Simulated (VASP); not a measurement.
# TePtS in VASP: further runs

The runs below take TePtS through single point, with r2SCAN, PBE, HSE06.

All numbers are computed with VASP 6.6.1; they aren't measurements. Logs are shortened: lines on timing, memory, paths and dates and some standing lists are left out, and cuts for length are marked.

### Step 1. The cell of the first run

The cell holds a slab with vacuum, 3 atoms: a = 3.862 Å, b = 3.862 Å, c = 30.576 Å, α = 90.00°, β = 90.00°, γ = 120.00°.

### Step 2. Single point, r2SCAN

POSCAR reads:

```
TePtS
1.0
    3.8619408719      0.0000000000      0.0000000000
   -1.9309704359      3.3445389030      0.0000000000
    0.0000000000      0.0000000000     30.5757022432
Pt S Te
1 1 1
Direct
    0.3333333333      0.6666666667      0.2940919642
    0.6666666667      0.3333333333      0.3376786564
    0.6666666667      0.3333333333      0.2512835047
```

INCAR.step1 reads:

```
SYSTEM = TePtS
PREC = Accurate
ENCUT = 520
ISMEAR = 0
SIGMA = 0.01
LREAL = .False.
LASPH = .True.
NELM = 80
LDIPOL = .True.
IDIPOL = 3
DIPOL = 0.5 0.5 0.294
NBANDS = 18
GGA = PE
ALGO = Normal
EDIFF = 1E-4
LWAVE = .True.
LCHARG = .False.
```

INCAR.step2 reads:

```
SYSTEM = TePtS
PREC = Accurate
ENCUT = 520
EDIFF = 1E-6
ISMEAR = 0
SIGMA = 0.01
LREAL = .False.
LASPH = .True.
NELM = 80
ALGO = Normal
ISIF = 2
LWAVE = .False.
LCHARG = .False.
LDIPOL = .True.
IDIPOL = 3
DIPOL = 0.5 0.5 0.294
METAGGA = R2SCAN
LMIXTAU = .True.
NBANDS = 18
ISTART = 1
```

KPOINTS reads:

```
regular mesh
0
Gamma
  6 6 1
  0 0 0
```

Potentials or basis: VASP PAW PBE potentials, release 64 (Pt, S, Te).

Run with:

```
$ cat potpaw_PBE.64/Pt/POTCAR potpaw_PBE.64/S/POTCAR potpaw_PBE.64/Te/POTCAR > POTCAR
$ cp INCAR.step1 INCAR
$ mpirun -np 1 vasp_std > vasp.out
$ cp INCAR.step2 INCAR
$ mpirun -np 1 vasp_std > vasp.out
```

OUTCAR:

```text
SYSTEM = TePtS
   PREC = Accurate
   ENCUT = 520
   EDIFF = 1E-6
   ISMEAR = 0
   LREAL = .False.
   LASPH = .True.
   NELM = 80
   ISIF = 2
   METAGGA = R2SCAN
   ISTART = 1

 ion  position               nearest neighbor table
   1  0.333  0.667  0.294-   3 2.59   3 2.59   3 2.59   2 2.60   2 2.60   2 2.60
   2  0.667  0.333  0.338-   1 2.60   1 2.60   1 2.60   3 2.64
   3  0.667  0.333  0.251-   1 2.59   1 2.59   1 2.59   2 2.64

  LATTYP: Found a hexagonal cell.
 ALAT       =     3.8619408719
 C/A-ratio  =     7.9171854923

  Lattice vectors:

 A1 = (   3.8619408719,   0.0000000000,   0.0000000000)
 A2 = (  -1.9309704359,   3.3445389030,   0.0000000000)
 A3 = (   0.0000000000,   0.0000000000,  30.5757022432)

Analysis of symmetry for initial positions (statically):
=====================================================================
 Subroutine PRICEL returns:
 Original cell was already a primitive cell.

 Routine SETGRP: Setting up the symmetry group for a
 hexagonal supercell.

 Subroutine GETGRP returns: Found  6 space group operations
 (whereof  6 operations were pure point group operations)
 out of a pool of 24 trial point group operations.

The static configuration has the point symmetry C_3v.

Analysis of symmetry for dynamics (positions and initial velocities):
=====================================================================
 Subroutine PRICEL returns:
 Original cell was already a primitive cell.

 Routine SETGRP: Setting up the symmetry group for a
 hexagonal supercell.

 Subroutine GETGRP returns: Found  6 space group operations
 (whereof  6 operations were pure point group operations)
 out of a pool of 24 trial point group operations.

The dynamic configuration has the point symmetry C_3v.

 Subroutine INISYM returns: Found  6 space group operations
 (whereof  6 operations are pure point group operations),
 and found     1 'primitive' translations

----------------------------------------------------------------------------------------

                                     Primitive cell

  volume of cell :     394.9284

  direct lattice vectors                    reciprocal lattice vectors
     3.861940872  0.000000000  0.000000000     0.258937160  0.149497439  0.000000000
    -1.930970436  3.344538903  0.000000000     0.000000000  0.298994878  0.000000000
     0.000000000  0.000000000 30.575702243     0.000000000  0.000000000  0.032705708

  length of vectors
     3.861940872  3.861940872 30.575702243     0.298994878  0.298994878  0.032705708

  position of ions in fractional coordinates (direct lattice)
     0.333333333  0.666666667  0.294091964
     0.666666667  0.333333333  0.337678656
     0.666666667  0.333333333  0.251283505

  ion indices of the primitive-cell ions
   primitive index   ion index
                 1           1
                 2           2
                 3           3

----------------------------------------------------------------------------------------

 KPOINTS: regular mesh

Automatic generation of k-mesh.
 Grid dimensions read from file:
 generate k-points for:    6    6    1

 Generating k-lattice:

  Cartesian coordinates                     Fractional coordinates (reciprocal lattice)
     0.043156193  0.024916240  0.000000000     0.166666667  0.000000000  0.000000000
     0.000000000  0.049832480  0.000000000     0.000000000  0.166666667  0.000000000
     0.000000000  0.000000000  0.032705708     0.000000000  0.000000000  1.000000000

  Length of vectors
     0.049832480  0.049832480  0.032705708

  Shift w.r.t. Gamma in fractional coordinates (k-lattice)
     0.000000000  0.000000000  0.000000000

 Subroutine IBZKPT returns following result:
 ===========================================

 Found      7 irreducible k-points:

 Following reciprocal coordinates:
            Coordinates               Weight
  0.000000  0.000000  0.000000      1.000000
  0.166667  0.000000  0.000000      6.000000
  0.333333  0.000000  0.000000      6.000000
  0.500000  0.000000  0.000000      3.000000
  0.166667  0.166667  0.000000      6.000000
  0.333333  0.166667  0.000000     12.000000
  0.333333  0.333333  0.000000      2.000000
   k-points           NKPTS =      7   k-points in BZ     NKDIM =      7   number of bands    NBANDS=     18
   number of dos      NEDOS =    301   number of ions     NIONS =      3
   total plane-waves  NPLWV = 216000
   dimension x,y,z NGX =    30 NGY =   30 NGZ =  240
   dimension x,y,z NGXF=    60 NGYF=   60 NGZF=  480
   ions per type =               1   1   1
   NGX,Y,Z   is equivalent  to a cutoff of  12.91, 12.91, 13.05 a.u.
   NGXF,Y,Z  is equivalent  to a cutoff of  25.83, 25.83, 26.10 a.u.
 SYSTEM =  TePtS
   PREC   = accura    normal or accurate (medium, high low for compatibility)
   ISTART =      1    job   : 0-new  1-cont  2-samecut
   ICHARG =      0    charge: 1-file 2-atom 10-const
   ISPIN  =      1    spin polarized calculation?
   LNONCOLLINEAR =      F non collinear calculations
   LSORBIT =      F    spin-orbit coupling
   LASPH  =      T    aspherical Exc in radial PAW
   ENCUT  =  520.0 eV  38.22 Ry    6.18 a.u.   7.18  7.18 56.85*2*pi/ulx,y,z
   NELM   =     80;   NELMIN=  2; NELMDL=  0     # of ELM steps
   EDIFF  = 0.1E-05   stopping-criterion for ELM
   LREAL  =      F    real-space projection
   EDIFFG = 0.1E-04   stopping-criterion for IOM
   NSW    =      0    number of steps for IOM
   IBRION =     -1    ionic relax: 0-MD 1-quasi-New 2-CG
   NFREE  =      0    steps in history (QN), initial steepest desc. (CG)
   ISIF   =      2    stress and relaxation
   ISYM   =      2    0-nonsym 1-usesym 2-fastsym
   POTIM  = 0.5000    time-step for ionic-motion
   TEBEG  =    0.0;   TEEND  =   0.0 temperature during run
   PSTRESS=    0.0 pullay stress
   NELECT =      22.0000    total number of electrons
   NUPDOWN=      -1.0000    fix difference up-down
   EMIN   =  10.00;   EMAX   =-10.00  energy-range for DOS
   EFERMI =   0.00;   METHOD = LEGACY
   ISMEAR =     0;   SIGMA  =   0.01  broadening in eV -4-tet -1-fermi 0-gaus
   EFERMI_NEDOS =   21; number of points for ismear=-14 and -15
   IALGO  =     38    algorithm
   IMIX   =      4    mixing-type and parameters
     AMIX     =   0.40;   BMIX     =  1.00
     AMIX_MAG =   1.60;   BMIX_MAG =  1.00
  volume/ion in A,a.u.               =     131.64       888.37
  Fermi-wavevector in a.u.,A,eV,Ry     =   0.625235  1.181522  5.318765  0.390918
  Thomas-Fermi vector in A             =   1.686069
   LORBIT       =      0    0 simple, 1 ext, 2 COOP (PROOUT), +10 PAW based schemes
   METAGGA = R2SCAN    functional components
   LHFCALC =     F    Hartree Fock is set to
   AEXX    =    0.0000 exact exchange contribution
   IVDW    =     0    specifies the selected vdW correction
   LEPSILON=     F    determine dielectric tensor
   LRPA    =     F    only Hartree local field effects (RPA)
 non-spin polarized calculation
 Gauss-broadening in eV      SIGMA  =   0.01
  energy-cutoff  :      520.00
  volume of cell :      394.93
 maximum number of plane-waves:     10707
 NGX is ok and might be reduce to    30
   NGX = 15   NGY = 15   NGZ =113

 number of electron      21.9999996 magnetization

 dipolmoment           0.000000      0.000000      0.131513 electrons x Angstroem

 Free energy of the ion-electron system (eV)
  ---------------------------------------------------
  ext. energy  EPLUGINS =         0.00000000
  ---------------------------------------------------
  free energy    TOTEN  =       -84.63641837 eV

  energy without entropy =      -84.63641837  energy(sigma->0) =      -84.63641837

 E-fermi :  -2.4385     XC(G=0):  -2.1796

 val. band max:       -2.4826717790   @ k =   0.0000   0.0000   0.0000
 cond. band min:      -2.0485456454   @ k =   0.1667   0.0000   0.0000
 fundamental gap:      0.4341261336
 Fermi energy:        -2.4384711642

 k-point     1 :       0.0000    0.0000    0.0000
  band No.  band energies     occupation
      1     -17.7595      2.00000
      2     -14.9370      2.00000
      3      -8.8525      2.00000
      4      -8.1221      2.00000
      5      -8.1221      2.00000
      6      -6.9516      2.00000
[... 10 lines left out ...]
     17       2.3086      0.00000
     18       2.8158      0.00000

 k-point     2 :       0.1667    0.0000    0.0000
  band No.  band energies     occupation
      1     -17.5487      2.00000
      2     -14.8456      2.00000
      3      -8.7380      2.00000
      4      -8.3277      2.00000
      5      -7.9034      2.00000
      6      -7.1380      2.00000
[... 10 lines left out ...]
     17       2.6392      0.00000
     18       3.1911      0.00000

 k-point     3 :       0.3333    0.0000    0.0000
  band No.  band energies     occupation
      1     -17.0845      2.00000
      2     -14.6270      2.00000
      3      -9.2335      2.00000
      4      -7.9780      2.00000
      5      -7.6082      2.00000
      6      -7.1824      2.00000
[... 10 lines left out ...]
     17       3.2842      0.00000
     18       3.8512      0.00000

 k-point     4 :       0.5000    0.0000    0.0000
  band No.  band energies     occupation
      1     -16.8273      2.00000
      2     -14.4873      2.00000
      3      -9.5949      2.00000
      4      -7.8400      2.00000
      5      -7.7161      2.00000
      6      -7.1700      2.00000
[... 10 lines left out ...]
     17       4.2475      0.00000
     18       4.4845      0.00000

 k-point     5 :       0.1667    0.1667    0.0000
  band No.  band energies     occupation
      1     -17.2078      2.00000
      2     -14.6875      2.00000
      3      -8.9866      2.00000
      4      -8.1442      2.00000
      5      -7.7193      2.00000
      6      -7.3599      2.00000
[... 10 lines left out ...]
     17       3.2505      0.00000
     18       3.7496      0.00000

 k-point     6 :       0.3333    0.1667    0.0000
  band No.  band energies     occupation
      1     -16.8338      2.00000
      2     -14.4881      2.00000
      3      -9.3317      2.00000
      4      -8.1527      2.00000
      5      -7.7905      2.00000
      6      -6.9146      2.00000
[... 10 lines left out ...]
     17       4.0266      0.00000
     18       4.3500      0.00000

 k-point     7 :       0.3333    0.3333    0.0000
  band No.  band energies     occupation
      1     -16.7074      2.00000
      2     -14.4081      2.00000
      3      -9.0285      2.00000
      4      -8.6667      2.00000
      5      -7.5489      2.00000
      6      -7.2390      2.00000
[... 10 lines left out ...]
     17       5.3126      0.00000
     18       5.3753      0.00000

------------------------ aborting loop because EDIFF is reached ----------------------------------------

 vacuum level on the upper side and lower side of the slab       (xc-potential included)         0.897        -0.916

  FORCE on cell =-STRESS in cart. coord.  units (eV):
  Direction    XX          YY          ZZ          XY          YZ          ZX
  --------------------------------------------------------------------------------------
  -------------------------------------------------------------------------------------
  Total       -0.0257395     -0.0257395     -0.0716825     -0.0000000      0.0000000     -0.0000000
  in kB       -0.1044220     -0.1044220     -0.2908073     -0.0000000      0.0000000     -0.0000000
  external PRESSURE =      -0.1665504 kB  Pullay stress =       0.0000000 kB

 VOLUME and BASIS-vectors are now :
 -----------------------------------------------------------------------------
  energy-cutoff  :      520.00
  volume of cell :      394.93
      direct lattice vectors                 reciprocal lattice vectors
     3.861940872  0.000000000  0.000000000     0.258937160  0.149497439  0.000000000
    -1.930970436  3.344538903  0.000000000     0.000000000  0.298994878  0.000000000
     0.000000000  0.000000000 30.575702243     0.000000000  0.000000000  0.032705708

 POSITION                                       TOTAL-FORCE (eV/Angst)
 -----------------------------------------------------------------------------------
     -0.00000      2.22969      8.99207         0.000000      0.000000     -0.009810
      1.93097      1.11485     10.32476        -0.000000      0.000000     -0.016691
      1.93097      1.11485      7.68317         0.000000      0.000000      0.026501
 -----------------------------------------------------------------------------------
    total drift:                               -0.000001      0.000001     -0.000230

  FREE ENERGIE OF THE ION-ELECTRON SYSTEM (eV)
  ---------------------------------------------------
  free  energy   TOTEN  =       -84.6364183653 eV

  energy  without entropy=      -84.6364183653  energy(sigma->0) =      -84.63641837

 vacuum level on the upper side and lower side of the slab         2.904         1.060
```

Wall time 6.3 min (1 thread of AMD EPYC 9R45 (Zen 5), shared host); peak memory 0.52 GiB.

What came out:

- Free energy: -84.6364 eV
- Largest force: 0.027 eV/Å
- Band gap on the k mesh: 0.43 eV, indirect (least direct gap 0.71 eV)

Forces in eV/Å, atoms in the order of the input:
```
Pt   0.000  0.000 -0.010
S    0.000  0.000 -0.017
Te   0.000  0.000  0.027
```

Caveat: the PAW data sets were made with another functional, which shifts forces and pressure a little; spin-orbit coupling is left out, which moves the levels of the heavy elements.

### Step 3. Single point, PBE

INCAR reads:

```
  PREC = Accurate
  ENCUT = 520
  EDIFF = 1E-6
  ISMEAR = 0
  SIGMA = 0.01
  LREAL = False
  LASPH = True
  NELM = 60
  ALGO = Normal
  ISIF = 2
  LWAVE = False
  LCHARG = False
  LDIPOL = True
  IDIPOL = 3
  DIPOL = 0.5 0.5 0.294
  GGA = PE
  NBANDS = 18
```

KPOINTS reads:

```
regular mesh
0
Gamma
  12 12 1
```

POSCAR is that of step 2.

Potentials or basis: VASP PAW PBE potentials, release 64 (Pt, S, Te).

Run with:

```
$ cat potpaw_PBE.64/Pt/POTCAR potpaw_PBE.64/S/POTCAR potpaw_PBE.64/Te/POTCAR > POTCAR
$ mpirun -np 1 vasp_std > vasp.out
```

Wall time 4.6 min (1 thread of AMD EPYC 9R45 (Zen 5), shared host); peak memory 0.56 GiB.

It converged, with:

```yaml
Free_energy: -13.0466 eV
Largest_force: 0.334 eV/Å
Band_gap_on_the_k_mesh: 0.25 eV, indirect (least direct gap 0.53 eV)
```

Forces on the atoms (eV/Å):
```
Pt   0.000  0.000  0.245
S    0.000  0.000  0.088
Te   0.000  0.000 -0.334
```

Levels at points of the mesh, in eV from the valence-band top:
```tsv
k point	band 7	band 8	band 9	band 10	band 11	band 12	band 13	band 14	band 15	band 16
(0.00, 0.00, 0.00)	-4.31	-2.27	-0.65	0.00	0.00	1.24	1.24	1.95	3.16	3.73
(0.50, 0.00, 0.00)	-4.10	-3.12	-2.58	-2.10	-1.88	1.36	1.36	2.87	4.81	5.73
```

Caveat: spin-orbit coupling is left out, which moves the levels of the heavy elements.

(Part 1 of 2 ends here.)
